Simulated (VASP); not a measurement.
# H3C2N in VASP: single point with PBE

Aim: the single point of H3C2N with PBE.

All numbers are computed with VASP 6.6.1; they aren't measurements. Logs are shortened: lines on timing, memory, paths and dates and some standing lists are left out, and cuts for length are marked.

**1. The cell of the first run**

The cell holds a disordered packing, 36 atoms: a = 7.475 Å, b = 7.475 Å, c = 7.475 Å, α = 90.00°, β = 90.00°, γ = 90.00°.

**2. Single point, PBE**

INCAR reads:

```
SYSTEM = H3C2N
  PREC = Accurate
  ENCUT = 520
  EDIFF = 1E-6
  ISMEAR = -1
  SIGMA = 0.05
  LREAL = Auto
  LASPH = .TRUE.
  NELM = 120
  ALGO = Normal
  ISIF = 2
  LWAVE = .FALSE.
  LCHARG = .FALSE.
  GGA = PE
  NBANDS = 72
  GGA_COMPAT = .FALSE.
```

KPOINTS reads:

```
Automatic mesh
0
G
  1 1 1
  0 0 0
```

POSCAR reads:

```
H3C2N
1.0
    7.4745810000      0.0000000000      0.0000000000
    0.0000000000      7.4745810000      0.0000000000
    0.0000000000      0.0000000000      7.4745810000
C N H
12 6 18
Direct
    0.6067631082      0.4204115254      0.0700373707
    0.5500375205      0.4558650177      0.2528436042
    0.0077061176      0.0360153967      0.2234907883
    0.0671341979      0.1123407453      0.3853326360
    0.2295780860      0.7579555295      0.7249503350
    0.3245934454      0.8250495914      0.8746042086
    0.4820069513      0.1934422812      0.6877843721
    0.5546531638      0.0537153855      0.5511613293
    0.7471188017      0.6001674208      0.6987816441
    0.7917099300      0.7446303679      0.8194974407
    0.0900786278      0.5925683326      0.3147734970
    0.1377736090      0.5177146385      0.1415330170
    0.5095268885      0.4798128484      0.3983500881
    0.0956709145      0.1799030608      0.5252066972
    0.4015609704      0.8523153338      1.0086317882
    0.6080340824     -0.0511600583      0.4420716024
    0.8411173817      0.8638477528      0.9114758406
    0.1598082889      0.4268332901      0.0192251579
    0.7289639379      0.5021151018      0.0410190217
    0.6388317954      0.2759619569      0.0592006428
    0.5042958261      0.4694176169     -0.0262222056
   -0.0276804814      0.1458008148      0.1341078517
    0.1103607012     -0.0385841026      0.1562228037
   -0.1148024217     -0.0484308084      0.2383544977
    0.0882457492      0.7934491579      0.7373122319
    0.2991739604      0.8044865659      0.5994449722
    0.2358259279      0.6120343067      0.7174448976
    0.3359786990      0.1789264174      0.7084678058
    0.5588808256      0.1712738145      0.8156042459
    0.4936062637      0.3228809749      0.6241955235
    0.7300208533      0.6476483431      0.5618910277
    0.8535060360      0.4863683998      0.7197594086
    0.6165429206      0.5495960242      0.7356800334
    0.1037650137      0.4985028592      0.4313552827
    0.1784447851      0.7065814124      0.3514444489
   -0.0476682238      0.6374939278      0.2923240781
```

Potentials or basis: VASP PAW PBE potentials, release 64 (C, N, H).

Started as:

```sh
$ cat potpaw_PBE.64/C/POTCAR potpaw_PBE.64/N/POTCAR potpaw_PBE.64/H/POTCAR > POTCAR
$ mpirun -np 1 vasp_gam > vasp.out
```

OUTCAR:

```text
SYSTEM = H3C2N
   PREC = Accurate
   ENCUT = 520
   EDIFF = 1E-6
   ISMEAR = -1
   LREAL = Auto
   LASPH = .TRUE.
   NELM = 120
   ISIF = 2
   GGA = PE

 ion  position               nearest neighbor table
   1  0.607  0.420  0.070-  20 1.11  21 1.11  19 1.12   2 1.46
   2  0.550  0.456  0.253-  13 1.14   1 1.46
   3  0.008  0.036  0.223-  23 1.07  22 1.09  24 1.12   4 1.41
   4  0.067  0.112  0.385-  14 1.18   3 1.41
   5  0.230  0.758  0.725-  25 1.09  27 1.09  26 1.13   6 1.42
   6  0.325  0.825  0.875-  15 1.17   5 1.42
   7  0.482  0.193  0.688-  30 1.08  28 1.11  29 1.13   8 1.56
   8  0.555  0.054  0.551-  16 1.20   7 1.56
   9  0.747  0.600  0.699-  33 1.08  31 1.09  32 1.17  10 1.45
  10  0.792  0.745  0.819-  17 1.18   9 1.45
  11  0.090  0.593  0.315-  36 1.10  35 1.11  34 1.12  12 1.45
  12  0.138  0.518  0.142-  18 1.15  11 1.45
  13  0.510  0.480  0.398-   2 1.14
  14  0.096  0.180  0.525-   4 1.18
  15  0.402  0.852  0.009-   6 1.17
  16  0.608  0.949  0.442-   8 1.20
  17  0.841  0.864  0.911-  10 1.18
  18  0.160  0.427  0.019-  12 1.15
[... 16 lines left out ...]
  35  0.178  0.707  0.351-  11 1.11
  36  0.952  0.637  0.292-  11 1.10

  LATTYP: Found a simple cubic cell.
 ALAT       =     7.4745810000

  Lattice vectors:

 A1 = (   7.4745810000,   0.0000000000,   0.0000000000)
 A2 = (   0.0000000000,   7.4745810000,   0.0000000000)
 A3 = (   0.0000000000,   0.0000000000,   7.4745810000)

Analysis of symmetry for initial positions (statically):
=====================================================================
 Subroutine PRICEL returns:
 Original cell was already a primitive cell.

 Routine SETGRP: Setting up the symmetry group for a
 simple cubic supercell.

 Subroutine GETGRP returns: Found  1 space group operations
 (whereof  1 operations were pure point group operations)
 out of a pool of 48 trial point group operations.

The static configuration has the point symmetry C_1 .

Analysis of symmetry for dynamics (positions and initial velocities):
=====================================================================
 Subroutine PRICEL returns:
 Original cell was already a primitive cell.

 Routine SETGRP: Setting up the symmetry group for a
 simple cubic supercell.

 Subroutine GETGRP returns: Found  1 space group operations
 (whereof  1 operations were pure point group operations)
 out of a pool of 48 trial point group operations.

The dynamic configuration has the point symmetry C_1 .

 Subroutine INISYM returns: Found  1 space group operations
 (whereof  1 operations are pure point group operations),
 and found     1 'primitive' translations

----------------------------------------------------------------------------------------

                                     Primitive cell

  volume of cell :     417.6001

  direct lattice vectors                    reciprocal lattice vectors
     7.474581000  0.000000000  0.000000000     0.133786763  0.000000000  0.000000000
     0.000000000  7.474581000  0.000000000     0.000000000  0.133786763  0.000000000
     0.000000000  0.000000000  7.474581000     0.000000000  0.000000000  0.133786763

  length of vectors
     7.474581000  7.474581000  7.474581000     0.133786763  0.133786763  0.133786763

  position of ions in fractional coordinates (direct lattice)
     0.606763108  0.420411525  0.070037371
     0.550037520  0.455865018  0.252843604
     0.007706118  0.036015397  0.223490788
     0.067134198  0.112340745  0.385332636
     0.229578086  0.757955530  0.724950335
     0.324593445  0.825049591  0.874604209
[... 28 lines left out ...]
     0.178444785  0.706581412  0.351444449
     0.952331776  0.637493928  0.292324078

  ion indices of the primitive-cell ions
   primitive index   ion index
                 1           1
                 2           2
                 3           3
                 4           4
                 5           5
                 6           6
[... 28 lines left out ...]
                35          35
                36          36

----------------------------------------------------------------------------------------

 KPOINTS: Automatic mesh

Automatic generation of k-mesh.
 Grid dimensions read from file:
 generate k-points for:    1    1    1

 Generating k-lattice:

  Cartesian coordinates                     Fractional coordinates (reciprocal lattice)
     0.133786763  0.000000000  0.000000000     1.000000000  0.000000000  0.000000000
     0.000000000  0.133786763  0.000000000     0.000000000  1.000000000  0.000000000
     0.000000000  0.000000000  0.133786763     0.000000000  0.000000000  1.000000000

  Length of vectors
     0.133786763  0.133786763  0.133786763

  Shift w.r.t. Gamma in fractional coordinates (k-lattice)
     0.000000000  0.000000000  0.000000000

 Subroutine IBZKPT returns following result:
 ===========================================

 Found      1 irreducible k-points:

 Following reciprocal coordinates:
            Coordinates               Weight
  0.000000  0.000000  0.000000      1.000000
   k-points           NKPTS =      1   k-points in BZ     NKDIM =      1   number of bands    NBANDS=     72
   number of dos      NEDOS =    301   number of ions     NIONS =     36
   total plane-waves  NPLWV = 175616
   dimension x,y,z NGX =    56 NGY =   56 NGZ =   56
   dimension x,y,z NGXF=   112 NGYF=  112 NGZF=  112
   ions per type =              12   6  18
   NGX,Y,Z   is equivalent  to a cutoff of  12.46, 12.46, 12.46 a.u.
   NGXF,Y,Z  is equivalent  to a cutoff of  24.91, 24.91, 24.91 a.u.
 SYSTEM =  H3C2N
   PREC   = accura    normal or accurate (medium, high low for compatibility)
   ISTART =      0    job   : 0-new  1-cont  2-samecut
   ICHARG =      2    charge: 1-file 2-atom 10-const
   ISPIN  =      1    spin polarized calculation?
   LNONCOLLINEAR =      F non collinear calculations
   LSORBIT =      F    spin-orbit coupling
   LASPH  =      T    aspherical Exc in radial PAW
   ENCUT  =  520.0 eV  38.22 Ry    6.18 a.u.  13.90 13.90 13.90*2*pi/ulx,y,z
   NELM   =    120;   NELMIN=  2; NELMDL= -5     # of ELM steps
   EDIFF  = 0.1E-05   stopping-criterion for ELM
   LREAL  =      T    real-space projection
   EDIFFG = 0.1E-04   stopping-criterion for IOM
   NSW    =      0    number of steps for IOM
   IBRION =     -1    ionic relax: 0-MD 1-quasi-New 2-CG
   NFREE  =      0    steps in history (QN), initial steepest desc. (CG)
   ISIF   =      2    stress and relaxation
   ISYM   =      2    0-nonsym 1-usesym 2-fastsym
   POTIM  = 0.5000    time-step for ionic-motion
   TEBEG  =    0.0;   TEEND  =   0.0 temperature during run
   PSTRESS=    0.0 pullay stress
   NELECT =      96.0000    total number of electrons
   NUPDOWN=      -1.0000    fix difference up-down
   EMIN   =  10.00;   EMAX   =-10.00  energy-range for DOS
   EFERMI =   0.00;   METHOD = LEGACY
   ISMEAR =    -1;   SIGMA  =   0.05  broadening in eV -4-tet -1-fermi 0-gaus
   EFERMI_NEDOS =   21; number of points for ismear=-14 and -15
   IALGO  =     38    algorithm
   IMIX   =      4    mixing-type and parameters
     AMIX     =   0.40;   BMIX     =  1.00
     AMIX_MAG =   1.60;   BMIX_MAG =  1.00
  volume/ion in A,a.u.               =      11.60        78.28
  Fermi-wavevector in a.u.,A,eV,Ry     =   1.002871  1.895151 13.684062  1.005750
  Thomas-Fermi vector in A             =   2.135386
   LORBIT       =      0    0 simple, 1 ext, 2 COOP (PROOUT), +10 PAW based schemes
   GGA     = PE    functional components
   LHFCALC =     F    Hartree Fock is set to
   AEXX    =    0.0000 exact exchange contribution
   IVDW    =     0    specifies the selected vdW correction
   LEPSILON=     F    determine dielectric tensor
   LRPA    =     F    only Hartree local field effects (RPA)
 non-spin polarized calculation
  energy-cutoff  :      520.00
  volume of cell :      417.60
 maximum number of plane-waves:      5562
 NGX is ok and might be reduce to    54

 number of electron      96.0000004 magnetization

 Free energy of the ion-electron system (eV)
  ---------------------------------------------------
  ext. energy  EPLUGINS =         0.00000000
  ---------------------------------------------------
  free energy    TOTEN  =      -219.72763445 eV

  energy without entropy =     -219.72763445  energy(sigma->0) =     -219.72763445

 E-fermi :  -2.4686     XC(G=0):  -7.1385

 val. band max:       -3.7013381130   @ k =   0.0000   0.0000   0.0000
 cond. band min:       2.5384725734   @ k =   0.0000   0.0000   0.0000
 fundamental gap:      6.2398106863
 Fermi energy:        -2.4686116413

 k-point     1 :       0.0000    0.0000    0.0000
  band No.  band energies     occupation
      1     -19.2238      2.00000
      2     -19.1152      2.00000
      3     -18.7995      2.00000
      4     -18.6539      2.00000
      5     -18.5535      2.00000
      6     -18.2288      2.00000
[... 52 lines left out ...]
     59       3.6016      0.00000
     60       3.7791      0.00000
 [bands above 60 left out]

------------------------ aborting loop because EDIFF is reached ----------------------------------------

  FORCE on cell =-STRESS in cart. coord.  units (eV):
  Direction    XX          YY          ZZ          XY          YZ          ZX
  --------------------------------------------------------------------------------------
  -------------------------------------------------------------------------------------
  Total        0.6135204     -1.6766069      1.7142573      3.1314326     -2.0387337      0.0562684
  in kB        2.3538512     -6.4325218      6.5769727     12.0141513     -7.8218689      0.2158811
  external PRESSURE =       0.8327674 kB  Pullay stress =       0.0000000 kB

 VOLUME and BASIS-vectors are now :
 -----------------------------------------------------------------------------
  energy-cutoff  :      520.00
  volume of cell :      417.60
      direct lattice vectors                 reciprocal lattice vectors
     7.474581000  0.000000000  0.000000000     0.133786763  0.000000000  0.000000000
     0.000000000  7.474581000  0.000000000     0.000000000  0.133786763  0.000000000
     0.000000000  0.000000000  7.474581000     0.000000000  0.000000000  0.133786763

 POSITION                                       TOTAL-FORCE (eV/Angst)
 -----------------------------------------------------------------------------------
      4.53530      3.14240      0.52350         0.468152      0.578226      0.054757
      4.11130      3.40740      1.88990         0.714247     -0.439757     -2.662298
      0.05760      0.26920      1.67050        -1.073941     -0.254491     -0.726970
      0.50180      0.83970      2.88020         0.043537      0.982617      2.666805
      1.71600      5.66540      5.41870         0.393731      0.096462     -1.648318
      2.42620      6.16690      6.53730         0.798579     -0.529687      1.649706
[... 28 lines left out ...]
      1.33380      5.28140      2.62690        -0.446816     -0.220110     -0.469408
      7.11828      4.76500      2.18500        -0.130268      0.237420      0.610685
 -----------------------------------------------------------------------------------
    total drift:                               -0.011630      0.007393     -0.010651

  FREE ENERGIE OF THE ION-ELECTRON SYSTEM (eV)
  ---------------------------------------------------
  free  energy   TOTEN  =      -219.7276344519 eV

  energy  without entropy=     -219.7276344518  energy(sigma->0) =     -219.72763445
```

Run time: 64 s. Hardware: 1 thread of Intel Xeon 8481C, shared host; peak memory 0.39 GiB.

Results:

| Quantity | Value |
| --- | --- |
| Free energy | -219.7276 eV |
| Pressure | 0.1 GPa |
| Largest force | 3.434 eV/Å |
| Band gap on the k mesh | 6.24 eV |

Forces on the atoms (eV/Å):
```
C    0.468  0.578  0.055
C    0.714 -0.440 -2.662
C   -1.074 -0.254 -0.727
C    0.044  0.983  2.667
C    0.394  0.096 -1.648
C    0.799 -0.530  1.650
C    0.888 -2.378 -0.549
C   -0.031 -0.479 -0.758
C    1.254 -0.923  0.760
C    0.891  1.682  0.829
C    0.485  0.585  0.203
C   -0.124 -0.006  2.395
N   -0.803  0.514  2.113
N   -0.145 -0.575 -1.419
N   -0.319  0.296 -0.626
N   -1.031  2.211  2.417
N   -0.822 -1.588 -1.171
N    0.305 -0.698 -1.805
H   -0.445 -0.518  0.318
H   -0.207  0.419 -0.189
H    0.194 -0.583  0.526
H   -0.085  0.121 -0.312
H    0.598 -0.426 -0.322
H    0.519  0.399  0.195
H   -0.015  0.381 -0.355
H   -0.786  0.058  0.598
H    0.142 -0.253  0.365
H    0.370 -0.428 -0.013
H   -0.565  0.307 -0.952
H    0.475  0.391 -0.031
H    0.393  0.037 -0.133
H   -1.314  1.305 -0.590
H   -0.318 -0.309  0.083
H   -0.273  0.009 -1.053
H   -0.447 -0.220 -0.469
H   -0.130  0.237  0.611
```

Caveat: the k points lie up to 0.84 Å⁻¹ apart.
